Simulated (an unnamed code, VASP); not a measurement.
# One calculation of B11N12, two programs

```
B N
1.0
    -3.75629    3.61449   -3.48153
     3.75629    3.61449   -3.48153
     0.00000   -1.44580   -6.96306
B N
11 12
Cartesian
  1.1002 5.1342 -6.9212
  -2.4648 2.8336 -6.8696
  0.0839 3.0008 -6.9406
  -0.1863 1.3144 -3.4083
  -0.0918 -0.0124 -0.2391
  0.1824 4.2080 -10.3108
  -1.3432 3.7271 -3.4300
  -1.1693 0.6877 -7.1136
  -1.4029 5.0321 -6.9830
  1.1770 3.5134 -3.5333
  2.4719 1.7266 -6.8449
  -1.5454 0.6058 -3.4200
  -2.5784 2.9541 -3.4871
  1.1211 0.6566 -3.4466
  -0.1343 4.4009 -6.9338
  -0.1417 2.8403 -3.4576
  -0.0961 -0.0917 -7.5379
  0.1299 5.6218 -10.2483
  -1.2014 3.7712 -10.3133
  -1.1322 2.1536 -6.9482
  2.4112 2.8271 -3.6206
  1.3483 3.4946 -10.4399
  1.5838 2.8538 -6.9221
```

Change from the starting cell: atom 11 (B) set half-way to the vacancy, atoms relaxed in the symmetry of that start.

Alike in both runs: functional PBEsol; k mesh 4 × 4 × 4; occupations gaussian, width 0.05 eV; no spin polarisation.

The unnamed code relaxed the structure, and its values are those at the end. VASP's run is a single point on that final structure, the one shown.

|  | VASP | unnamed code |
| --- | --- | --- |
| version | VASP 6.6.1 | unnamed code |
| potentials or method | VASP PAW PBE potentials, release 64 (B, N) | scalar-relativistic, plane waves, PAW |
| plane-wave cutoff (eV) | 520 | 420 |
| valence electrons in the cell | 93 | 93 |

|  | VASP | unnamed code | unnamed code less VASP |
| --- | --- | --- | --- |
| gap on the k mesh at the Fermi level (eV) | none | none | - |
| pressure (GPa) | -3.3 | -3.5 | -0.25 |
| rms of the force components (eV/Å) | 0.016 | 0.004 | -0.0116 |

VASP's potentials were made for PBE, not for PBEsol. A gap of «none» marks a metal or a gap that the smearing closes. The unnamed code's warnings: stress scf threshold loose.

Time and hardware:

- unnamed code: 6.3 min of wall time on 4 threads of an Arm Neoverse V1, started by `dft run input.yaml --threads 4 --pin off --max-ram 9216MiB --backend cpu --events-out ev --progress --plain --runs-dir out`.

Each time is that of a single run on a host shared with other jobs, which can slow it. The unnamed code's time covers its whole relaxation, of 14 steps. The unnamed code was a development build. These times show the scale of the cost.
